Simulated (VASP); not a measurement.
Runs of VASP 6.6.1 on SnO. The structure is that of space group Pmn2_1 (No. 31), or close to it. The cells are those of the table. 

```tsv
cell	gap on the mesh (eV)	pressure (GPa)	largest force (eV/Å)
a = 3.401, b = 5.752, c = 4.109 Å, 4 atoms	(c)	(a)	0.46
a = 3.074, b = 5.199, c = 5.029 Å, 4 atoms	1.05	-0.7	0.60
a = 3.301, b = 5.583, c = 4.362 Å, 4 atoms	1.26	-2.2	0.27
a = 3.614, b = 6.112, c = 3.638 Å, 4 atoms	(b)	-6.9	1.24
```

Alike in all rows: task single point; level PBEsol; potentials or basis VASP PAW PBE potentials, release 64 (Sn_d, O); no spin polarisation; k mesh 10 × 6 × 8; cutoff (eV) 520; smearing gaussian 0.05 eV.

Fill in the values left out.

(a) -3.5; (b) 1.16; (c) 1.30.

Caveats: the PAW data sets were made with another functional, which shifts forces and pressure a little; spin-orbit coupling is left out, which moves the levels of the heavy elements; the cell stands under tension (at least some runs); the stress differs along the axes, from -5 to 3 GPa (at least some runs); the stress differs along the axes, from -9 to -3 GPa (at least some runs).

A k mesh can miss the band edges, and the runs leave out spin-orbit coupling on Sn.

Time and hardware: 4 timed runs behind this (PBEsol single point; inputs of 4 atoms) needed 3 to 3.9 min of wall time each, on one MPI rank of AMD EPYC 7R43 (Zen 3). Launch command: `mpirun -np 1 vasp_std > vasp.out`. The hosts were shared with other jobs.
